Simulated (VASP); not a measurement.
# MoSe2 in VASP: a series of runs

MoSe2 is run at these levels: PBE, r2SCAN; tasks: single point.

All numbers are computed with VASP 6.6.1; they aren't measurements. Logs are shortened: lines on timing, memory, paths and dates and some standing lists are left out, and cuts for length are marked.

### Step 1. The cell of the first run

The cell holds a slab with vacuum, 3 atoms: a = 3.307 Å, b = 3.307 Å, c = 30.480 Å, α = 90.00°, β = 90.00°, γ = 120.00°.

### Step 2. Single point, PBE

Contents of INCAR:

```
SYSTEM = MoSe2
  PREC = Accurate
  ENCUT = 400
  EDIFF = 1E-6
  ISMEAR = -1
  SIGMA = 0.02
  LREAL = .FALSE.
  LASPH = .TRUE.
  NELM = 120
  ALGO = Normal
  ISIF = 2
  LWAVE = .FALSE.
  LCHARG = .TRUE.
  LDIPOL = .TRUE.
  IDIPOL = 3
  DIPOL = 0.5 0.5 0.295
  GGA = PE
  LELF = .TRUE.
  LVHAR = .TRUE.
  LVACPOTAV = .TRUE.
  NBANDS = 20
  GGA_COMPAT = .FALSE.
  NELMDL = -8
```

Contents of KPOINTS:

```
Automatic mesh
0
G
  12 12 1
  0 0 0
```

Contents of POSCAR:

```
MoSe2
1.0
    3.3071906083      0.0000000000      0.0000000000
   -1.6535953042      2.8641110820      0.0000000000
    0.0000000000      0.0000000000     30.4799128456
Mo Se
1 2
Direct
    0.0000000000      0.0000000000      0.2952764349
    0.3333333333      0.6666666667      0.3506150409
    0.6666666667      0.3333333333      0.2399378288
```

Potentials or basis: VASP PAW PBE potentials, release 64 (Mo_sv, Se).

Run with:

```console
> cat potpaw_PBE.64/Mo_sv/POTCAR potpaw_PBE.64/Se/POTCAR > POTCAR
> mpirun -np 1 vasp_std > vasp.out
```

OUTCAR:

```text
SYSTEM = MoSe2
   PREC = Accurate
   ENCUT = 400
   EDIFF = 1E-6
   ISMEAR = -1
   LREAL = .FALSE.
   LASPH = .TRUE.
   NELM = 120
   ISIF = 2
   GGA = PE
   NELMDL = -8

 ion  position               nearest neighbor table
   1  0.000  0.000  0.295-   2 2.55   2 2.55   2 2.55   3 2.55   3 2.55   3 2.55
   2  0.333  0.667  0.351-   1 2.55   1 2.55   1 2.55
   3  0.667  0.333  0.240-   1 2.55   1 2.55   1 2.55

  LATTYP: Found a hexagonal cell.
 ALAT       =     3.3071906083
 C/A-ratio  =     9.2162552618

  Lattice vectors:

 A1 = (   3.3071906083,   0.0000000000,   0.0000000000)
 A2 = (  -1.6535953042,   2.8641110820,   0.0000000000)
 A3 = (   0.0000000000,   0.0000000000,  30.4799128456)

Analysis of symmetry for initial positions (statically):
=====================================================================
 Subroutine PRICEL returns:
 Original cell was already a primitive cell.

 Routine SETGRP: Setting up the symmetry group for a
 hexagonal supercell.

 Subroutine GETGRP returns: Found 12 space group operations
 (whereof  6 operations were pure point group operations)
 out of a pool of 24 trial point group operations.

The static configuration has the point symmetry C_3v.
 The point group associated with its full space group is D_3d.

Analysis of symmetry for dynamics (positions and initial velocities):
=====================================================================
 Subroutine PRICEL returns:
 Original cell was already a primitive cell.

 Routine SETGRP: Setting up the symmetry group for a
 hexagonal supercell.

 Subroutine GETGRP returns: Found 12 space group operations
 (whereof  6 operations were pure point group operations)
 out of a pool of 24 trial point group operations.

The dynamic configuration has the point symmetry C_3v.
 The point group associated with its full space group is D_3d.

 Subroutine INISYM returns: Found 12 space group operations
 (whereof  6 operations are pure point group operations),
 and found     1 'primitive' translations

----------------------------------------------------------------------------------------

                                     Primitive cell

  volume of cell :     288.7107

  direct lattice vectors                    reciprocal lattice vectors
     3.307190608  0.000000000  0.000000000     0.302371444  0.174574235  0.000000000
    -1.653595304  2.864111082  0.000000000     0.000000000  0.349148469  0.000000000
     0.000000000  0.000000000 30.479912846     0.000000000  0.000000000  0.032808493

  length of vectors
[... 82 lines left out ...]
   IBRION =     -1    ionic relax: 0-MD 1-quasi-New 2-CG
   NFREE  =      0    steps in history (QN), initial steepest desc. (CG)
   ISIF   =      2    stress and relaxation
   ISYM   =      2    0-nonsym 1-usesym 2-fastsym
   POTIM  = 0.5000    time-step for ionic-motion
   TEBEG  =    0.0;   TEEND  =   0.0 temperature during run
   PSTRESS=    0.0 pullay stress
   NELECT =      26.0000    total number of electrons
   NUPDOWN=      -1.0000    fix difference up-down
   EMIN   =  10.00;   EMAX   =-10.00  energy-range for DOS
   EFERMI =   0.00;   METHOD = LEGACY
   ISMEAR =    -1;   SIGMA  =   0.02  broadening in eV -4-tet -1-fermi 0-gaus
   EFERMI_NEDOS =   21; number of points for ismear=-14 and -15
   IALGO  =     38    algorithm
   IMIX   =      4    mixing-type and parameters
     AMIX     =   0.40;   BMIX     =  1.00
     AMIX_MAG =   1.60;   BMIX_MAG =  1.00
  volume/ion in A,a.u.               =      96.24       649.44
  Fermi-wavevector in a.u.,A,eV,Ry     =   0.733801  1.386683  7.326248  0.538464
  Thomas-Fermi vector in A             =   1.826598
   LORBIT       =      0    0 simple, 1 ext, 2 COOP (PROOUT), +10 PAW based schemes
   GGA     = PE    functional components
   LHFCALC =     F    Hartree Fock is set to
   AEXX    =    0.0000 exact exchange contribution
   IVDW    =     0    specifies the selected vdW correction
   LEPSILON=     F    determine dielectric tensor
   LRPA    =     F    only Hartree local field effects (RPA)
 non-spin polarized calculation
  energy-cutoff  :      400.00
  volume of cell :      288.71
 maximum number of plane-waves:      5319
 NGX is ok and might be reduce to    24
   NGX = 11   NGY = 11   NGZ = 99

 dipolmoment           0.000000      0.000000     -0.000000 electrons x Angstroem

 number of electron      26.0000001 magnetization

 dipolmoment           0.000000      0.000000      0.000001 electrons x Angstroem

 Free energy of the ion-electron system (eV)
  ---------------------------------------------------
  ext. energy  EPLUGINS =         0.00000000
  ---------------------------------------------------
  free energy    TOTEN  =       -19.26618580 eV

  energy without entropy =      -19.26449416  energy(sigma->0) =      -19.26533998

 E-fermi :  -2.1305     XC(G=0):  -2.6387

 val. band max:       -2.1993766190   @ k =   0.2500   0.2500   0.0000
 cond. band min:      -2.1148157432   @ k =   0.2500   0.2500   0.0000
 fundamental gap:      0.0845608758
 Fermi energy:        -2.1304760397

 k-point     1 :       0.0000    0.0000    0.0000
  band No.  band energies     occupation
      1     -63.8090      2.00000
      2     -37.8796      2.00000
      3     -37.8349      2.00000
      4     -37.8349      2.00000
      5     -17.1028      2.00000
      6     -16.2192      2.00000
[... 426 lines left out ...]
     19       5.2748      0.00000
     20       5.2748      0.00000

------------------------ aborting loop because EDIFF is reached ----------------------------------------

  FORCE on cell =-STRESS in cart. coord.  units (eV):
  Direction    XX          YY          ZZ          XY          YZ          ZX
  --------------------------------------------------------------------------------------
  -------------------------------------------------------------------------------------
  Total        0.1342149      0.1342149      1.0125767     -0.0000000     -0.0000000      0.0000000
  in kB        0.7448154      0.7448154      5.6192159     -0.0000000     -0.0000000      0.0000000
  external PRESSURE =       2.3696155 kB  Pullay stress =       0.0000000 kB

 VOLUME and BASIS-vectors are now :
 -----------------------------------------------------------------------------
  energy-cutoff  :      400.00
  volume of cell :      288.71
      direct lattice vectors                 reciprocal lattice vectors
     3.307190608  0.000000000  0.000000000     0.302371444  0.174574235  0.000000000
    -1.653595304  2.864111082  0.000000000     0.000000000  0.349148469  0.000000000
     0.000000000  0.000000000 30.479912846     0.000000000  0.000000000  0.032808493

 POSITION                                       TOTAL-FORCE (eV/Angst)
 -----------------------------------------------------------------------------------
      0.00000      0.00000      9.00000        -0.000000      0.000000     -0.000000
     -0.00000      1.90941     10.68672        -0.000000     -0.000000      0.336178
      1.65360      0.95470      7.31328         0.000000     -0.000000     -0.336178
 -----------------------------------------------------------------------------------
    total drift:                               -0.000000      0.000000      0.000078

  FREE ENERGIE OF THE ION-ELECTRON SYSTEM (eV)
  ---------------------------------------------------
  free  energy   TOTEN  =       -19.2661857994 eV

  energy  without entropy=      -19.2644941558  energy(sigma->0) =      -19.26533998

 vacuum level on the upper side and lower side of the slab         2.400         2.400
```

stdout:

```text
POSCAR found type information on POSCAR MoSe
 POSCAR found :  2 types and       3 ions
 scaLAPACK will be used
 LDA part: xc-table for (Slater+PW92), standard interpolation
 POSCAR, INCAR and KPOINTS ok, starting setup
 FFT: planning ... GRIDC
 FFT: planning ... GRID_SOFT
 FFT: planning ... GRID
 WAVECAR not read
 entering main loop
 -----------------------------------------------------------------------------
|                                                                             |
|           W    W    AA    RRRRR   N    N  II  N    N   GGGG   !!!           |
|           W    W   A  A   R    R  NN   N  II  NN   N  G    G  !!!           |
|           W    W  A    A  R    R  N N  N  II  N N  N  G       !!!           |
|           W WW W  AAAAAA  RRRRR   N  N N  II  N  N N  G  GGG   !            |
|           WW  WW  A    A  R   R   N   NN  II  N   NN  G    G                |
|           W    W  A    A  R    R  N    N  II  N    N   GGGG   !!!           |
|                                                                             |
|     Did not find any points to average over, which means that no vacuum     |
|     field-free region was found. Please increase the size of  your cell     |
|     in the dimension of the dipole correction to obtain accurate            |
|     workfunction values.                                                    |
|                                                                             |
 -----------------------------------------------------------------------------
```

Wall time 4.3 min (1 thread of Intel Xeon 8259CL, shared host); peak memory 0.35 GiB.

What came out:

- Free energy: -19.2662 eV
- Largest force: 0.336 eV/Å
- Band gap on the k mesh: zero (bands 13 and 14 overlap by 0.29 eV)

Forces on the atoms (eV/Å):
```
Mo   0.000  0.000  0.000
Se   0.000  0.000  0.336
Se   0.000  0.000 -0.336
```

### Step 3. Single point, r2SCAN

POSCAR is that of step 2.

Contents of INCAR.step1:

```
ALGO = Normal
DIPOL = 0.5 0.5 0.295
EDIFF = 1E-5
ENCUT = 440
GGA = PE
GGA_COMPAT = False
IDIPOL = 3
ISMEAR = -1
LASPH = True
LCHARG = False
LDIPOL = True
LREAL = False
LWAVE = True
NBANDS = 20
NELM = 120
NELMDL = -8
PREC = Accurate
SIGMA = 0.02
```

Contents of INCAR.step2:

```
ALGO = Normal
DIPOL = 0.5 0.5 0.295
EDIFF = 1E-6
ENCUT = 440
GGA_COMPAT = False
IDIPOL = 3
ISIF = 2
ISMEAR = -1
ISTART = 1
LASPH = True
LCHARG = False
LDIPOL = True
LMIXTAU = True
LREAL = False
LWAVE = False
METAGGA = R2SCAN
NBANDS = 20
NELM = 120
PREC = Accurate
SIGMA = 0.02
```

Contents of KPOINTS:

```
k-points
0
Gamma
  12 12 1
```

Potentials or basis: VASP PAW PBE potentials, release 64 (Mo_sv, Se).

Run with:

```console
> cat potpaw_PBE.64/Mo_sv/POTCAR potpaw_PBE.64/Se/POTCAR > POTCAR
> cp INCAR.step1 INCAR
> mpirun -np 1 vasp_std > vasp.out
> cp INCAR.step2 INCAR
> mpirun -np 1 vasp_std > vasp.out
```

OUTCAR:

```text
EDIFF = 1E-6
   ENCUT = 440
   ISIF = 2
   ISMEAR = -1
   ISTART = 1
   LASPH = True
   LREAL = False
   METAGGA = R2SCAN
   NELM = 120
   PREC = Accurate

 ion  position               nearest neighbor table
   1  0.000  0.000  0.295-   2 2.55   2 2.55   2 2.55   3 2.55   3 2.55   3 2.55
   2  0.333  0.667  0.351-   1 2.55   1 2.55   1 2.55
   3  0.667  0.333  0.240-   1 2.55   1 2.55   1 2.55

  LATTYP: Found a hexagonal cell.
 ALAT       =     3.3071906083
 C/A-ratio  =     9.2162552618

  Lattice vectors:

 A1 = (   3.3071906083,   0.0000000000,   0.0000000000)
 A2 = (  -1.6535953042,   2.8641110820,   0.0000000000)
 A3 = (   0.0000000000,   0.0000000000,  30.4799128456)

Analysis of symmetry for initial positions (statically):
=====================================================================
 Subroutine PRICEL returns:
 Original cell was already a primitive cell.

 Routine SETGRP: Setting up the symmetry group for a
 hexagonal supercell.

 Subroutine GETGRP returns: Found 12 space group operations
 (whereof  6 operations were pure point group operations)
 out of a pool of 24 trial point group operations.

The static configuration has the point symmetry C_3v.
 The point group associated with its full space group is D_3d.

Analysis of symmetry for dynamics (positions and initial velocities):
=====================================================================
 Subroutine PRICEL returns:
 Original cell was already a primitive cell.

 Routine SETGRP: Setting up the symmetry group for a
 hexagonal supercell.

 Subroutine GETGRP returns: Found 12 space group operations
 (whereof  6 operations were pure point group operations)
 out of a pool of 24 trial point group operations.

The dynamic configuration has the point symmetry C_3v.
 The point group associated with its full space group is D_3d.

 Subroutine INISYM returns: Found 12 space group operations
 (whereof  6 operations are pure point group operations),
[... 115 lines left out ...]
  Thomas-Fermi vector in A             =   1.826598
   LORBIT       =      0    0 simple, 1 ext, 2 COOP (PROOUT), +10 PAW based schemes
   METAGGA = R2SCAN    functional components
   LHFCALC =     F    Hartree Fock is set to
   AEXX    =    0.0000 exact exchange contribution
   IVDW    =     0    specifies the selected vdW correction
   LEPSILON=     F    determine dielectric tensor
   LRPA    =     F    only Hartree local field effects (RPA)
 non-spin polarized calculation
  energy-cutoff  :      440.00
  volume of cell :      288.71
 maximum number of plane-waves:      6095
 NGX is ok and might be reduce to    24
   NGX = 11   NGY = 11   NGZ =105

 dipolmoment           0.000000      0.000000      0.000000 electrons x Angstroem

 number of electron      25.9999999 magnetization

 dipolmoment           0.000000      0.000000     -0.000001 electrons x Angstroem

 Free energy of the ion-electron system (eV)
  ---------------------------------------------------
  ext. energy  EPLUGINS =         0.00000000
  ---------------------------------------------------
  free energy    TOTEN  =       -56.11135896 eV

  energy without entropy =      -56.10985704  energy(sigma->0) =      -56.11060800

 E-fermi :  -2.2569     XC(G=0):  -2.6380

 val. band max:       -2.3504506970   @ k =   0.2500   0.2500   0.0000
 cond. band min:      -2.2391527074   @ k =   0.2500   0.2500   0.0000
 fundamental gap:      0.1112979896
 Fermi energy:        -2.2569270532

 k-point     1 :       0.0000    0.0000    0.0000
  band No.  band energies     occupation
      1     -65.9610      2.00000
      2     -39.3042      2.00000
      3     -39.2539      2.00000
      4     -39.2539      2.00000
      5     -17.9221      2.00000
      6     -16.9826      2.00000
[... 426 lines left out ...]
     19       5.6344      0.00000
     20       5.6344      0.00000

------------------------ aborting loop because EDIFF is reached ----------------------------------------

 vacuum level on the upper side and lower side of the slab       (xc-potential included)         0.015         0.014

  FORCE on cell =-STRESS in cart. coord.  units (eV):
  Direction    XX          YY          ZZ          XY          YZ          ZX
  --------------------------------------------------------------------------------------
  -------------------------------------------------------------------------------------
  Total        0.0464071      0.0464071      0.0669928     -0.0000000     -0.0000000      0.0000000
  in kB        0.2575326      0.2575326      0.3717715     -0.0000000     -0.0000000      0.0000000
  external PRESSURE =       0.2956122 kB  Pullay stress =       0.0000000 kB

 VOLUME and BASIS-vectors are now :
 -----------------------------------------------------------------------------
  energy-cutoff  :      440.00
  volume of cell :      288.71
      direct lattice vectors                 reciprocal lattice vectors
     3.307190608  0.000000000  0.000000000     0.302371444  0.174574235  0.000000000
    -1.653595304  2.864111082  0.000000000     0.000000000  0.349148469  0.000000000
     0.000000000  0.000000000 30.479912846     0.000000000  0.000000000  0.032808493

 POSITION                                       TOTAL-FORCE (eV/Angst)
 -----------------------------------------------------------------------------------
      0.00000      0.00000      9.00000         0.000000     -0.000000      0.000000
     -0.00000      1.90941     10.68672        -0.000000      0.000000      0.033316
      1.65360      0.95470      7.31328         0.000000     -0.000000     -0.033316
 -----------------------------------------------------------------------------------
    total drift:                               -0.000000      0.000000     -0.000012

  FREE ENERGIE OF THE ION-ELECTRON SYSTEM (eV)
  ---------------------------------------------------
  free  energy   TOTEN  =       -56.1113589583 eV

  energy  without entropy=      -56.1098570365  energy(sigma->0) =      -56.11060800

 vacuum level on the upper side and lower side of the slab         2.420         2.420
```

OUTCAR.step1:

```text
EDIFF = 1E-5
   ENCUT = 440
   GGA = PE
   ISMEAR = -1
   LASPH = True
   LREAL = False
   NELM = 120
   NELMDL = -8
   PREC = Accurate
[... 660 lines left out ...]
     -0.00000      1.90941     10.68672         0.000000      0.000000      0.333818
      1.65360      0.95470      7.31328        -0.000000     -0.000000     -0.333818
 -----------------------------------------------------------------------------------
    total drift:                                0.000000     -0.000000      0.000382

  FREE ENERGIE OF THE ION-ELECTRON SYSTEM (eV)
  ---------------------------------------------------
  free  energy   TOTEN  =       -19.2675995255 eV

  energy  without entropy=      -19.2659079837  energy(sigma->0) =      -19.26675375

 vacuum level on the upper side and lower side of the slab         2.393         2.392
```

OSZICAR.step1:

```text
N       E                     dE             d eps       ncg     rms          rms(c)
DAV:   1     0.132096220260E+03    0.13210E+03   -0.11777E+04  1064   0.842E+02
DAV:   2    -0.833729984007E+01   -0.14043E+03   -0.13770E+03  1084   0.187E+02
DAV:   3    -0.201618487370E+02   -0.11825E+02   -0.11723E+02  1008   0.486E+01
[... 14 lines left out ...]
DAV:  18    -0.192674305681E+02   -0.16672E-03   -0.13825E-05   768   0.168E-02    0.780E-03
DAV:  19    -0.192675406199E+02   -0.11005E-03   -0.55306E-06   740   0.833E-03    0.242E-03
DAV:  20    -0.192675756030E+02   -0.34983E-04   -0.11390E-06   652   0.417E-03    0.199E-03
DAV:  21    -0.192675931137E+02   -0.17511E-04   -0.87448E-07   648   0.259E-03    0.794E-04
DAV:  22    -0.192675995255E+02   -0.64119E-05   -0.20534E-07   660   0.147E-03
   1 F= -.19267600E+02 E0= -.19266754E+02  d E =-.169154E-02
```

Wall time 19 min (1 thread of Intel Xeon 8259CL, shared host); peak memory 0.43 GiB.

What came out:

```
Free energy            : -56.1114 eV
Largest force          : 0.033 eV/Å
Band gap on the k mesh : zero (bands 13 and 14 overlap by 0.31 eV)
```

Forces in eV/Å, atoms in the order of the input:
```
Mo   0.000  0.000  0.000
Se   0.000  0.000  0.033
Se   0.000  0.000 -0.033
```

Caveat: the PAW data sets were made with another functional, which shifts forces and pressure a little.

The gap in the log of VASP goes by the Fermi energy; the results here count the filled bands.